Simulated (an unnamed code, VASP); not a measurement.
## KTaO3 in VASP and in the unnamed code

```
K Ta O
1.0
     3.98958    0.00000    0.00000
     0.00000    3.98958    0.00000
     0.00000    0.00000    3.98958
K Ta O
1 1 3
Direct
  0.50000 0.50000 0.50000
  0.00000 0.00000 0.00000
  0.50000 0.00000 0.00000
  0.00000 0.50000 0.00000
  0.00000 0.00000 0.50000
```

Alike in both runs: functional r2SCAN; k mesh 8 × 8 × 8; occupations fermi-dirac, width 0.02 eV; no spin polarisation.

The unnamed code relaxed the structure, and its values are those at the end. VASP's run is a single point on that final structure, the one shown.

|  | VASP | unnamed code |
| --- | --- | --- |
| version | VASP 6.6.1 | unnamed code |
| potentials or method | VASP PAW PBE potentials, release 64 (K_sv, Ta_sv_GW, O) | PAW plane waves |
| plane-wave cutoff (eV) | 770 | 500 |
| valence electrons in the cell | 40 | 40 |

|  | VASP | unnamed code | unnamed code less VASP |
| --- | --- | --- | --- |
| gap on the k mesh at the Fermi level (eV) | 2.62 | 2.64 | +0.025 |
| pressure (GPa) | 0.3 | 0.0 | -0.29 |

VASP's potentials were made for PBE, not for r2SCAN.

Neither program's run includes spin-orbit coupling.

Time and hardware:

- unnamed code: 15 s of wall time on 2 threads of an Arm Neoverse V1, started by `dft run input.yaml --threads 2 --pin off --max-ram 5632MiB --backend cpu --events-out ev --progress --plain --runs-dir out`.

Each time is that of a single run on a host shared with other jobs, which can slow it. The unnamed code's time covers its whole relaxation, of 3 steps. The unnamed code was a development build. These times show the scale of the cost.
